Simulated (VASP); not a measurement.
# In3Sb (P1) in VASP: single point with PBEsol

Aim: the single point of In3Sb with PBEsol.

All numbers are computed with VASP 6.6.1; they aren't measurements. Logs are shortened: lines on timing, memory, paths and dates and some standing lists are left out, and cuts for length are marked.

### Step 1. The cell of the first run

The typed cell holds 4 atoms: a = 4.898 Å, b = 4.807 Å, c = 4.794 Å, α = 88.91°, β = 90.82°, γ = 91.78°.

### Step 2. Single point, PBEsol (atoms moved at random and the cell strained at random)

Input file INCAR:

```
SYSTEM = In3Sb
  ALGO = Fast
  EDIFF = 1E-6
  ENCUT = 520
  GGA = PS
  ISIF = 2
  ISMEAR = 0
  LASPH = .True.
  LCHARG = .False.
  LREAL = .False.
  LWAVE = .False.
  NBANDS = 30
  NELM = 80
  PREC = Accurate
  SIGMA = 0.1
```

Input file KPOINTS:

```
k-points
0
Gamma
  6 6 6
  0 0 0
```

Input file POSCAR:

```
In3Sb
1.0
    4.8969391272     -0.0751813922     -0.0345111175
   -0.0751813922      4.8059213716      0.0455972522
   -0.0345111175      0.0455972522      4.7934012415
In Sb
3 1
Direct
    0.4788969500      0.5217821267      0.0252955946
    0.5199644772     -0.0153039979      0.4810802604
   -0.0029877162      0.5010716015      0.4953692145
    0.0046760719     -0.0019076515     -0.0200878749
```

Potentials or basis: VASP PAW PBE potentials, release 64 (In_d, Sb).

The run is started by

```sh
$ cat potpaw_PBE.64/In_d/POTCAR potpaw_PBE.64/Sb/POTCAR > POTCAR
$ mpirun -np 1 vasp_std > vasp.out
```

OUTCAR:

```text
SYSTEM = In3Sb
   EDIFF = 1E-6
   ENCUT = 520
   GGA = PS
   ISIF = 2
   ISMEAR = 0
   LASPH = .True.
   LREAL = .False.
   NELM = 80
   PREC = Accurate

 ion  position               nearest neighbor table
   1  0.479  0.522  0.025-   2 3.15   3 3.28   4 3.31   2 3.36   3 3.37   4 3.38   4 3.40   2 3.40
                             3 3.44   3 3.62   4 3.67   2 3.72
   2  0.520  0.985  0.481-   1 3.15   4 3.35   3 3.35   3 3.36   1 3.36   4 3.40   1 3.40   3 3.41
                             4 3.46   4 3.50   3 3.62   1 3.72
   3  0.997  0.501  0.495-   1 3.28   4 3.32   2 3.35   2 3.36   4 3.36   1 3.37   4 3.40   2 3.41
                             1 3.44   4 3.49   1 3.62   2 3.62
   4  0.005  0.998  0.980-   1 3.31   3 3.32   2 3.35   3 3.36   1 3.38   1 3.40   2 3.40   3 3.40
                             2 3.46   3 3.49   2 3.50   1 3.67

  LATTYP: Found a triclinic cell.
 ALAT       =     4.7937423365
 B/A-ratio  =     1.4398680871
 C/A-ratio  =     1.7304714129
 COS(alpha) =     0.0028721731
 COS(beta)  =     0.5804533938
 COS(gamma) =     0.7047187561

  Lattice vectors:

 A1 = (   0.0345111175,  -0.0455972522,  -4.7934012415)
 A2 = (   4.9314502447,  -0.1207786444,  -4.8279123590)
 A3 = (  -4.7872466175,  -4.7763372316,  -4.8044873762)

Analysis of symmetry for initial positions (statically):
=====================================================================
 Subroutine PRICEL returns:
 Original cell was already a primitive cell.

 Routine SETGRP: Setting up the symmetry group for a
 triclinic supercell.

 Subroutine GETGRP returns: Found  1 space group operations
 (whereof  1 operations were pure point group operations)
 out of a pool of  2 trial point group operations.

The static configuration has the point symmetry C_1 .

Analysis of symmetry for dynamics (positions and initial velocities):
=====================================================================
 Subroutine PRICEL returns:
 Original cell was already a primitive cell.

 Routine SETGRP: Setting up the symmetry group for a
 triclinic supercell.

 Subroutine GETGRP returns: Found  1 space group operations
 (whereof  1 operations were pure point group operations)
 out of a pool of  2 trial point group operations.

The dynamic configuration has the point symmetry C_1 .

 Subroutine INISYM returns: Found  1 space group operations
 (whereof  1 operations are pure point group operations),
 and found     1 'primitive' translations

----------------------------------------------------------------------------------------

                                     Primitive cell

  volume of cell :     112.7666

  direct lattice vectors                    reciprocal lattice vectors
     4.896939127 -0.075181392 -0.034511118     0.204268196  0.003181802  0.001440406
    -0.075181392  4.805921372  0.045597252     0.003181802  0.208144989 -0.001957072
    -0.034511118  0.045597252  4.793401241     0.001440406 -0.001957072  0.208649119

  length of vectors
     4.897637806  4.806725661  4.793742336     0.204298053  0.208178506  0.208663269

  position of ions in fractional coordinates (direct lattice)
     0.478896950  0.521782127  0.025295595
     0.519964477  0.984696002  0.481080260
     0.997012284  0.501071602  0.495369215
     0.004676072  0.998092349  0.979912125

  ion indices of the primitive-cell ions
   primitive index   ion index
                 1           1
                 2           2
                 3           3
                 4           4

----------------------------------------------------------------------------------------

 KPOINTS: k-points

Automatic generation of k-mesh.
 Grid dimensions read from file:
 generate k-points for:    6    6    6

 Generating k-lattice:

  Cartesian coordinates                     Fractional coordinates (reciprocal lattice)
     0.034044699  0.000530300  0.000240068     0.166666667 -0.000000000  0.000000000
     0.000530300  0.034690831 -0.000326179    -0.000000000  0.166666667  0.000000000
     0.000240068 -0.000326179  0.034774853     0.000000000 -0.000000000  0.166666667

  Length of vectors
     0.034049676  0.034696418  0.034777212

  Shift w.r.t. Gamma in fractional coordinates (k-lattice)
     0.000000000  0.000000000  0.000000000

 Subroutine IBZKPT returns following result:
 ===========================================

 Found    112 irreducible k-points:

 Following reciprocal coordinates:
            Coordinates               Weight
  0.000000  0.000000  0.000000      1.000000
  0.166667  0.000000  0.000000      2.000000
  0.333333  0.000000  0.000000      2.000000
  0.500000  0.000000  0.000000      1.000000
  0.000000  0.166667  0.000000      2.000000
  0.166667  0.166667  0.000000      2.000000
[... 16 lines left out ...]
  0.333333  0.000000  0.166667      2.000000
  0.500000  0.000000  0.166667      2.000000
 [... further k-points ...]
   k-points           NKPTS =    112   k-points in BZ     NKDIM =    112   number of bands    NBANDS=     30
   number of dos      NEDOS =    301   number of ions     NIONS =      4
   total plane-waves  NPLWV =  46656
   dimension x,y,z NGX =    36 NGY =   36 NGZ =   36
   dimension x,y,z NGXF=    72 NGYF=   72 NGZF=   72
   ions per type =               3   1
   NGX,Y,Z   is equivalent  to a cutoff of  12.22, 12.45, 12.48 a.u.
   NGXF,Y,Z  is equivalent  to a cutoff of  24.44, 24.90, 24.97 a.u.
 SYSTEM =  In3Sb
   PREC   = accura    normal or accurate (medium, high low for compatibility)
   ISTART =      0    job   : 0-new  1-cont  2-samecut
   ICHARG =      2    charge: 1-file 2-atom 10-const
   ISPIN  =      1    spin polarized calculation?
   LNONCOLLINEAR =      F non collinear calculations
   LSORBIT =      F    spin-orbit coupling
   LASPH  =      T    aspherical Exc in radial PAW
   ENCUT  =  520.0 eV  38.22 Ry    6.18 a.u.   9.11  8.94  8.91*2*pi/ulx,y,z
   NELM   =     80;   NELMIN=  2; NELMDL= -5     # of ELM steps
   EDIFF  = 0.1E-05   stopping-criterion for ELM
   LREAL  =      F    real-space projection
   EDIFFG = 0.1E-04   stopping-criterion for IOM
   NSW    =      0    number of steps for IOM
   IBRION =     -1    ionic relax: 0-MD 1-quasi-New 2-CG
   NFREE  =      0    steps in history (QN), initial steepest desc. (CG)
   ISIF   =      2    stress and relaxation
   ISYM   =      2    0-nonsym 1-usesym 2-fastsym
   POTIM  = 0.5000    time-step for ionic-motion
   TEBEG  =    0.0;   TEEND  =   0.0 temperature during run
   PSTRESS=    0.0 pullay stress
   NELECT =      44.0000    total number of electrons
   NUPDOWN=      -1.0000    fix difference up-down
   EMIN   =  10.00;   EMAX   =-10.00  energy-range for DOS
   EFERMI =   0.00;   METHOD = LEGACY
   ISMEAR =     0;   SIGMA  =   0.10  broadening in eV -4-tet -1-fermi 0-gaus
   EFERMI_NEDOS =   21; number of points for ismear=-14 and -15
   IALGO  =     68    algorithm
   IMIX   =      4    mixing-type and parameters
     AMIX     =   0.40;   BMIX     =  1.00
     AMIX_MAG =   1.60;   BMIX_MAG =  1.00
  volume/ion in A,a.u.               =      28.19       190.25
  Fermi-wavevector in a.u.,A,eV,Ry     =   1.196278  2.260638 19.471050  1.431082
  Thomas-Fermi vector in A             =   2.332223
   LORBIT       =      0    0 simple, 1 ext, 2 COOP (PROOUT), +10 PAW based schemes
   GGA     = PS    functional components
   LHFCALC =     F    Hartree Fock is set to
   AEXX    =    0.0000 exact exchange contribution
   IVDW    =     0    specifies the selected vdW correction
   LEPSILON=     F    determine dielectric tensor
   LRPA    =     F    only Hartree local field effects (RPA)
 non-spin polarized calculation
 RMM-DIIS sequential band-by-band and
 Gauss-broadening in eV      SIGMA  =   0.10
  energy-cutoff  :      520.00
  volume of cell :      112.77
 maximum number of plane-waves:      3059
   NGX = 19   NGY = 17   NGZ = 17

 number of electron      44.0000011 magnetization

 Free energy of the ion-electron system (eV)
  ---------------------------------------------------
  ext. energy  EPLUGINS =         0.00000000
  ---------------------------------------------------
  free energy    TOTEN  =       -13.33173150 eV

  energy without entropy =      -13.32215905  energy(sigma->0) =      -13.32694527

 E-fermi :   6.7070     XC(G=0): -10.0576

 val. band max:        6.7067326819   @ k =   0.5000   0.3333   0.0000
 cond. band min:       6.7078519502   @ k =   0.3333   0.0000   0.5000
 fundamental gap:      0.0011192684
 Fermi energy:         6.7070456839

 k-point     1 :       0.0000    0.0000    0.0000
  band No.  band energies     occupation
      1      -7.8186      2.00000
      2      -7.8049      2.00000
      3      -7.7957      2.00000
      4      -7.7865      2.00000
      5      -7.6713      2.00000
      6      -7.6542      2.00000
[... 22 lines left out ...]
     29      12.5745      0.00000
     30      12.7577      0.00000

 k-point     2 :       0.1667    0.0000    0.0000
  band No.  band energies     occupation
      1      -7.8145      2.00000
      2      -7.7865      2.00000
      3      -7.7740      2.00000
      4      -7.7638      2.00000
      5      -7.6701      2.00000
      6      -7.6374      2.00000
[... 22 lines left out ...]
     29      13.1682      0.00000
     30      13.5562      0.00000

 k-point     3 :       0.3333    0.0000    0.0000
  band No.  band energies     occupation
      1      -7.8067      2.00000
      2      -7.7386      2.00000
      3      -7.7179      2.00000
      4      -7.7041      2.00000
      5      -7.6607      2.00000
      6      -7.6003      2.00000
[... 22 lines left out ...]
     29      13.0916      0.00000
     30      13.4794      0.00000

 k-point     4 :       0.5000    0.0000    0.0000
  band No.  band energies     occupation
      1      -7.8028      2.00000
      2      -7.7078      2.00000
      3      -7.6648      2.00000
      4      -7.6589      2.00000
      5      -7.6364      2.00000
      6      -7.5956      2.00000
[... 22 lines left out ...]
     29      11.6398      0.00000
     30      12.4720      0.00000

 k-point     5 :       0.0000    0.1667    0.0000
  band No.  band energies     occupation
      1      -7.8042      2.00000
      2      -7.7895      2.00000
      3      -7.7820      2.00000
      4      -7.7615      2.00000
      5      -7.6619      2.00000
      6      -7.6454      2.00000
[... 22 lines left out ...]
     29      12.8664      0.00000
     30      13.4338      0.00000
[... 526 lines left out ...]
     29      12.7995      0.00000
     30      13.5344      0.00000

 k-point    22 :       0.1667    0.0000    0.1667
  band No.  band energies     occupation
      1      -7.7984      2.00000
      2      -7.7711      2.00000
      3      -7.7646      2.00000
      4      -7.7425      2.00000
      5      -7.6587      2.00000
      6      -7.6298      2.00000
[... 22 lines left out ...]
     29      12.9706      0.00000
     30      13.3270      0.00000

 k-point    23 :       0.3333    0.0000    0.1667
  band No.  band energies     occupation
      1      -7.7881      2.00000
      2      -7.7333      2.00000
      3      -7.7076      2.00000
      4      -7.6957      2.00000
      5      -7.6479      2.00000
      6      -7.6000      2.00000
[... 22 lines left out ...]
     29      11.8562      0.00000
     30      12.4344      0.00000

 k-point    24 :       0.5000    0.0000    0.1667
  band No.  band energies     occupation
      1      -7.7841      2.00000
      2      -7.7007      2.00000
      3      -7.6728      2.00000
      4      -7.6556      2.00000
      5      -7.6399      2.00000
      6      -7.6027      2.00000
[... 22 lines left out ...]
     29      11.5839      0.00000
     30      12.4569      0.00000

 [... further k-points ...]

------------------------ aborting loop because EDIFF is reached ----------------------------------------

  FORCE on cell =-STRESS in cart. coord.  units (eV):
  Direction    XX          YY          ZZ          XY          YZ          ZX
  --------------------------------------------------------------------------------------
  -------------------------------------------------------------------------------------
  Total       -1.5763014     -1.5590371     -1.5506497      0.1307280     -0.0452729      0.1782183
  in kB      -22.3959423    -22.1506528    -22.0314865      1.8573715     -0.6432336      2.5321096
  external PRESSURE =     -22.1926939 kB  Pullay stress =       0.0000000 kB

 VOLUME and BASIS-vectors are now :
 -----------------------------------------------------------------------------
  energy-cutoff  :      520.00
  volume of cell :      112.77
      direct lattice vectors                 reciprocal lattice vectors
     4.896939127 -0.075181392 -0.034511118     0.204268196  0.003181802  0.001440406
    -0.075181392  4.805921372  0.045597252     0.003181802  0.208144989 -0.001957072
    -0.034511118  0.045597252  4.793401241     0.001440406 -0.001957072  0.208649119

 POSITION                                       TOTAL-FORCE (eV/Angst)
 -----------------------------------------------------------------------------------
      2.30503      2.47279      0.12852         0.045091     -0.193110     -0.238373
      2.45560      4.71522      2.33297        -0.058105      0.217061      0.199105
      4.82754      2.35574      2.36294        -0.000235     -0.078656      0.109772
     -0.08596      4.84108      4.74246         0.013249      0.054706     -0.070503
 -----------------------------------------------------------------------------------
    total drift:                                0.000231     -0.000022      0.000988

  FREE ENERGIE OF THE ION-ELECTRON SYSTEM (eV)
  ---------------------------------------------------
  free  energy   TOTEN  =       -13.3317315005 eV

  energy  without entropy=      -13.3221590456  energy(sigma->0) =      -13.32694527
```

Wall time 3.6 min (1 thread of AMD EPYC 7R13 (Zen 3), shared host); peak memory 0.4 GiB.

What came out:

```yaml
Free_energy: -13.3317 eV
Pressure: -2.2 GPa
Largest_force: 0.310 eV/Å
Band_gap_on_the_k_mesh: zero (bands 22 and 23 overlap by 3.38 eV)
```

Forces on the atoms (eV/Å):
```
In   0.045 -0.193 -0.238
In  -0.058  0.217  0.199
In   0.000 -0.079  0.110
Sb   0.013  0.055 -0.071
```

Levels at points of the mesh, in eV from the Fermi level:
```csv
k point,band 19,band 20,band 21,band 22,band 23,band 24,band 25,band 26
"(0.00, 0.00, 0.00)",-2.84,-2.65,-2.31,-2.00,2.08,2.38,2.49,3.77
"(0.50, 0.00, 0.00)",-1.79,-1.46,-1.36,-0.22,-0.11,0.40,1.24,4.16
"(0.00, 0.50, 0.00)",-1.90,-1.54,-1.42,-0.38,-0.08,0.53,1.19,4.08
"(0.50, 0.50, 0.00)",-5.43,-0.52,-0.01,0.41,0.53,1.16,1.67,1.71
"(0.00, 0.00, 0.50)",-1.85,-1.55,-1.33,-0.36,-0.07,0.27,1.09,4.15
"(0.50, 0.00, 0.50)",-5.44,-0.60,-0.01,0.41,0.48,1.18,1.65,1.78
"(0.00, 0.50, 0.50)",-5.43,-0.66,-0.27,0.17,0.33,1.19,1.42,1.63
"(0.50, 0.50, 0.50)",-4.32,-3.86,-3.79,-3.64,-2.89,5.06,5.39,5.49
```

Caveat: the cell differs from its parent crystal (atoms moved at random and the cell strained at random); the PAW data sets were made with another functional, which shifts forces and pressure a little; spin-orbit coupling is left out, which moves the levels of the heavy elements.
